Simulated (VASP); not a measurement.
Input of a VASP 6.6.1 run:

INCAR

```
SYSTEM = AlBH6
PREC     = Accurate       ! precision mode
ENCUT    = 520            ! plane-wave cutoff, eV
EDIFF    = 1E-7           ! SCF threshold, eV
ISMEAR   = -1             ! smearing method
SIGMA    = 0.03           ! smearing width, eV
LREAL    = .False.        ! projectors in reciprocal space
LASPH    = .True.         ! aspherical terms in the spheres
NELM     = 60             ! most SCF steps
ALGO     = Normal         ! electronic algorithm
ISIF     = 2              ! what is computed and relaxed
LWAVE    = .False.        ! write WAVECAR
LCHARG   = .False.        ! write CHGCAR
GGA      = PS             ! functional
NBANDS   = 16             ! bands
```

Contents of KPOINTS:

```
Automatic mesh
0
Gamma
  6 6 6
  0 0 0
```

Contents of POSCAR:

```
AlBH6
1.0
    4.0032750215      0.0514448870     -0.0398450539
    1.9575395082      3.4928739951      0.0733098834
    0.0068867248      2.2167410878      3.6333540029
Al B H
1 1 6
Direct
    0.0000000000      0.0000000000      0.0000000000
    0.5000000000      0.0000000000      0.5000000000
    0.7140133668      0.8591259191      0.2771420886
    0.2859866332      0.1408740809      0.7228579114
    0.5731016343      0.5632266973      0.7227372790
    0.4268983657      0.4367733027      0.2772627210
    0.1362538071      0.1496567073      0.2772996569
    0.8637461929      0.8503432927      0.7227003431
```

Potentials or basis: VASP PAW PBE potentials, release 64 (Al, B, H).

Command:

```bash
$ cat potpaw_PBE.64/Al/POTCAR potpaw_PBE.64/B/POTCAR potpaw_PBE.64/H/POTCAR > POTCAR
$ mpirun -np 1 vasp_std > vasp.out
```

Question: Predict the band gap on the k mesh.

Answer: 0.13 eV (least direct gap 0.13 eV).

Question: What does it give for the pressure?

Answer: -0.2 GPa.

Question: What does it give for the largest force?

Answer: 0.006 eV/Å.

Forces in eV/Å, atoms in the order of the input:
```
Al   0.000  0.000  0.000
B    0.000  0.000  0.000
H    0.002 -0.004 -0.002
H   -0.002  0.004  0.002
H   -0.003 -0.004  0.002
H    0.003  0.004 -0.002
H   -0.004  0.000 -0.002
H    0.004  0.000  0.002
```

Caveat: the PAW data sets were made with another functional, which shifts forces and pressure a little.

Run time: the PBEsol single point behind this (8 atoms in its input) took 97 s on one MPI rank of Intel Xeon 6975P-C (Granite Rapids). The host was shared with other jobs, which can slow a run.
